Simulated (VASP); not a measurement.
# Sc3Al (P4/mmm) in VASP: single point with PBE

Aim: the single point of Sc3Al with PBE.

All numbers are computed with VASP 6.6.1; they aren't measurements. Logs are shortened: lines on timing, memory, paths and dates and some standing lists are left out, and cuts for length are marked.

## 1. The cell of the first run

Symmetry: P4/mmm, No. 123, tetragonal system. The conventional cell has a = 2.928 Å, b = 2.928 Å, c = 8.281 Å, α = 90.00°, β = 90.00°, γ = 90.00°. Sc (site symmetry 4/mmm) has 12 Sc at 2.93 Å within 3.9 Å. Sc (site symmetry 4mm) has 8 Sc at 2.93 Å and 4 Al at 2.93 Å within 3.9 Å. Within 3.9 Å of Al (site symmetry 4/mmm) lie 4 Al at 2.93 Å and 8 Sc at 2.93 Å.

## 2. Single point, PBE

INCAR reads:

```
SYSTEM = Sc3Al
  ALGO = Fast
  EDIFF = 1E-7
  ENCUT = 520
  GGA = PE
  ISIF = 2
  ISMEAR = 0
  LASPH = .True.
  LCHARG = .False.
  LREAL = .False.
  LWAVE = .False.
  NBANDS = 26
  NELM = 80
  PREC = Accurate
  SIGMA = 0.1
```

KPOINTS reads:

```
k-points
0
Gamma
  6 6 2
  0 0 0
```

POSCAR reads:

```
Sc3Al
1.0
    2.9277516800      0.0000000000      0.0000000000
    0.0000000000      2.9277516800      0.0000000000
    0.0000000000      0.0000000000      8.2809322700
Sc Al
3 1
Direct
    0.0000000000      0.0000000000      0.0000000000
    0.5000000000      0.5000000000      0.2500000000
    0.5000000000      0.5000000000      0.7500000000
    0.0000000000      0.0000000000      0.5000000000
```

Potentials or basis: VASP PAW PBE potentials, release 64 (Sc_sv, Al).

Command:

```sh
cat potpaw_PBE.64/Sc_sv/POTCAR potpaw_PBE.64/Al/POTCAR > POTCAR
mpirun -np 1 vasp_std > vasp.out
```

OUTCAR:

```text
SYSTEM = Sc3Al
   EDIFF = 1E-7
   ENCUT = 520
   GGA = PE
   ISIF = 2
   ISMEAR = 0
   LASPH = .True.
   LREAL = .False.
   NELM = 80
   PREC = Accurate

 ion  position               nearest neighbor table
   1  0.000  0.000  0.000-   2 2.93   3 2.93   2 2.93   3 2.93   2 2.93   3 2.93   2 2.93   3 2.93

   2  0.500  0.500  0.250-   1 2.93   4 2.93   1 2.93   4 2.93   1 2.93   4 2.93   1 2.93   4 2.93

   3  0.500  0.500  0.750-   1 2.93   4 2.93   1 2.93   4 2.93   1 2.93   4 2.93   1 2.93   4 2.93

   4  0.000  0.000  0.500-   2 2.93   3 2.93   2 2.93   3 2.93   2 2.93   3 2.93   2 2.93   3 2.93

  LATTYP: Found a simple tetragonal cell.
 ALAT       =     2.9277516800
 C/A-ratio  =     2.8284271260

  Lattice vectors:

 A1 = (   2.9277516800,   0.0000000000,   0.0000000000)
 A2 = (   0.0000000000,   2.9277516800,   0.0000000000)
 A3 = (   0.0000000000,   0.0000000000,   8.2809322700)

Analysis of symmetry for initial positions (statically):
=====================================================================
 Subroutine PRICEL returns:
 Original cell was already a primitive cell.

 Routine SETGRP: Setting up the symmetry group for a
 simple tetragonal supercell.

 Subroutine GETGRP returns: Found 16 space group operations
 (whereof 16 operations were pure point group operations)
 out of a pool of 16 trial point group operations.

The static configuration has the point symmetry D_4h.

Analysis of symmetry for dynamics (positions and initial velocities):
=====================================================================
 Subroutine PRICEL returns:
 Original cell was already a primitive cell.

 Routine SETGRP: Setting up the symmetry group for a
 simple tetragonal supercell.

 Subroutine GETGRP returns: Found 16 space group operations
 (whereof 16 operations were pure point group operations)
 out of a pool of 16 trial point group operations.

The dynamic configuration has the point symmetry D_4h.

 Subroutine INISYM returns: Found 16 space group operations
 (whereof 16 operations are pure point group operations),
 and found     1 'primitive' translations

[... 87 lines left out ...]
   ISPIN  =      1    spin polarized calculation?
   LNONCOLLINEAR =      F non collinear calculations
   LSORBIT =      F    spin-orbit coupling
   LASPH  =      T    aspherical Exc in radial PAW
   ENCUT  =  520.0 eV  38.22 Ry    6.18 a.u.   5.44  5.44 15.40*2*pi/ulx,y,z
   NELM   =     80;   NELMIN=  2; NELMDL= -5     # of ELM steps
   EDIFF  = 0.1E-06   stopping-criterion for ELM
   LREAL  =      F    real-space projection
   EDIFFG = 0.1E-05   stopping-criterion for IOM
   NSW    =      0    number of steps for IOM
   IBRION =     -1    ionic relax: 0-MD 1-quasi-New 2-CG
   NFREE  =      0    steps in history (QN), initial steepest desc. (CG)
   ISIF   =      2    stress and relaxation
   ISYM   =      2    0-nonsym 1-usesym 2-fastsym
   POTIM  = 0.5000    time-step for ionic-motion
   TEBEG  =    0.0;   TEEND  =   0.0 temperature during run
   PSTRESS=    0.0 pullay stress
   NELECT =      36.0000    total number of electrons
   NUPDOWN=      -1.0000    fix difference up-down
   EMIN   =  10.00;   EMAX   =-10.00  energy-range for DOS
   EFERMI =   0.00;   METHOD = LEGACY
   ISMEAR =     0;   SIGMA  =   0.10  broadening in eV -4-tet -1-fermi 0-gaus
   EFERMI_NEDOS =   21; number of points for ismear=-14 and -15
   IALGO  =     68    algorithm
   IMIX   =      4    mixing-type and parameters
     AMIX     =   0.40;   BMIX     =  1.00
     AMIX_MAG =   1.60;   BMIX_MAG =  1.00
  volume/ion in A,a.u.               =      17.75       119.75
  Fermi-wavevector in a.u.,A,eV,Ry     =   1.305549  2.467129 23.190553  1.704458
  Thomas-Fermi vector in A             =   2.436410
   LORBIT       =      0    0 simple, 1 ext, 2 COOP (PROOUT), +10 PAW based schemes
   GGA     = PE    functional components
   LHFCALC =     F    Hartree Fock is set to
   AEXX    =    0.0000 exact exchange contribution
   IVDW    =     0    specifies the selected vdW correction
   LEPSILON=     F    determine dielectric tensor
   LRPA    =     F    only Hartree local field effects (RPA)
 non-spin polarized calculation
 RMM-DIIS sequential band-by-band and
 Gauss-broadening in eV      SIGMA  =   0.10
  energy-cutoff  :      520.00
  volume of cell :       70.98
 maximum number of plane-waves:      1959
 NGX is ok and might be reduce to    24
   NGX = 11   NGY = 11   NGZ = 31

 number of electron      35.9999991 magnetization

 Free energy of the ion-electron system (eV)
  ---------------------------------------------------
  ext. energy  EPLUGINS =         0.00000000
  ---------------------------------------------------
  free energy    TOTEN  =       -22.18036311 eV

  energy without entropy =      -22.17205085  energy(sigma->0) =      -22.17620698

 E-fermi :   6.0812     XC(G=0): -10.9492

 val. band max:        6.0660647925   @ k =   0.5000   0.0000   0.0000
 cond. band min:       6.0938288405   @ k =   0.1667   0.0000   0.5000
 fundamental gap:      0.0277640479
 Fermi energy:         6.0812450124

 k-point     1 :       0.0000    0.0000    0.0000
  band No.  band energies     occupation
      1     -42.7157      2.00000
      2     -42.6898      2.00000
      3     -42.2524      2.00000
      4     -21.6251      2.00000
      5     -21.4133      2.00000
      6     -21.1243      2.00000
[... 569 lines left out ...]
     25      10.0738      0.00000
     26      10.0867      0.00000

------------------------ aborting loop because EDIFF is reached ----------------------------------------

  FORCE on cell =-STRESS in cart. coord.  units (eV):
  Direction    XX          YY          ZZ          XY          YZ          ZX
  --------------------------------------------------------------------------------------
  -------------------------------------------------------------------------------------
  Total        8.9632186      8.9632186      7.9920159      0.0000000     -0.0000000      0.0000000
  in kB      202.3144303    202.3144303    180.3928044      0.0000000     -0.0000000      0.0000000
  external PRESSURE =     195.0072217 kB  Pullay stress =       0.0000000 kB

 VOLUME and BASIS-vectors are now :
 -----------------------------------------------------------------------------
  energy-cutoff  :      520.00
  volume of cell :       70.98
      direct lattice vectors                 reciprocal lattice vectors
     2.927751680  0.000000000  0.000000000     0.341559022  0.000000000  0.000000000
     0.000000000  2.927751680  0.000000000     0.000000000  0.341559022  0.000000000
     0.000000000  0.000000000  8.280932270     0.000000000  0.000000000  0.120759350

 POSITION                                       TOTAL-FORCE (eV/Angst)
 -----------------------------------------------------------------------------------
      0.00000      0.00000      0.00000         0.000000      0.000000      0.000000
      1.46388      1.46388      2.07023        -0.000000     -0.000000      1.353007
      1.46388      1.46388      6.21070         0.000000      0.000000     -1.353007
      0.00000      0.00000      4.14047         0.000000      0.000000      0.000000
 -----------------------------------------------------------------------------------
    total drift:                                0.000000     -0.000000     -0.000000

  FREE ENERGIE OF THE ION-ELECTRON SYSTEM (eV)
  ---------------------------------------------------
  free  energy   TOTEN  =       -22.1803631051 eV

  energy  without entropy=      -22.1720508459  energy(sigma->0) =      -22.17620698
```

OSZICAR:

```text
N       E                     dE             d eps       ncg     rms          rms(c)
DAV:   1     0.560666317368E+03    0.56067E+03   -0.16088E+04  1048   0.149E+03
DAV:   2     0.638552631568E+01   -0.55428E+03   -0.54651E+03  1304   0.637E+02
[... 11 lines left out ...]
RMM:  14    -0.221803667214E+02   -0.20412E-04   -0.23989E-04  1497   0.120E-01    0.237E-02
RMM:  15    -0.221803634188E+02    0.33026E-05   -0.10785E-04  1403   0.112E-01    0.947E-03
RMM:  16    -0.221803626395E+02    0.77927E-06   -0.38168E-05  1501   0.475E-02    0.323E-03
RMM:  17    -0.221803628154E+02   -0.17582E-06   -0.84456E-06  1498   0.171E-02    0.236E-03
RMM:  18    -0.221803630275E+02   -0.21216E-06   -0.25160E-06  1280   0.946E-03    0.206E-03
RMM:  19    -0.221803631051E+02   -0.77547E-07   -0.57617E-07  1128   0.649E-03
   1 F= -.22180363E+02 E0= -.22176207E+02  d E =-.831226E-02
```

stdout:

```text
POSCAR found type information on POSCAR ScAl
 POSCAR found :  2 types and       4 ions
 scaLAPACK will be used
 LDA part: xc-table for (Slater+PW92), standard interpolation
 POSCAR, INCAR and KPOINTS ok, starting setup
 FFT: planning ... GRIDC
 FFT: planning ... GRID_SOFT
 FFT: planning ... GRID
 WAVECAR not read
 entering main loop
```

Run time: 74 s. Hardware: 1 thread of Intel Xeon 8259CL, shared host; peak memory 0.2 GiB.

What came out:

| Item | Value |
| --- | --- |
| Free energy | -22.1804 eV |
| Pressure | 19.5 GPa |
| Largest force | 1.353 eV/Å |
| Band gap on the k mesh | zero (bands 18 and 19 overlap by 1.16 eV) |

Forces in eV/Å, atoms in the order of the input:
```
Sc   0.000  0.000  0.000
Sc   0.000  0.000  1.353
Sc   0.000  0.000 -1.353
Al   0.000  0.000  0.000
```

Levels at points of the mesh, in eV from the Fermi level:
```
           k point  band 16  band 17  band 18  band 19  band 20  band 21
(0.00, 0.00, 0.00)    -1.92    -0.87     0.07     1.30     1.35     2.38
(0.50, 0.00, 0.00)    -1.61    -1.07    -0.02     0.79     0.80     1.27
(0.50, 0.50, 0.00)    -1.48    -1.48    -0.77    -0.77     1.62     1.99
(0.00, 0.00, 0.50)    -2.03    -0.82    -0.05     0.64     1.44     2.25
(0.50, 0.00, 0.50)    -1.04    -1.03    -0.81     0.76     0.83     1.42
(0.50, 0.50, 0.50)    -1.69    -1.67     0.10     0.10     0.49     0.49
```

Caveat: the k points lie up to 0.38 Å⁻¹ apart, too coarse for converged energies and pressures of a metal; forces of over 1 eV/Å act on the atoms, so gaps and moduli don't describe the material at rest.

The gap in the log of VASP goes by the Fermi energy; the results here count the filled bands.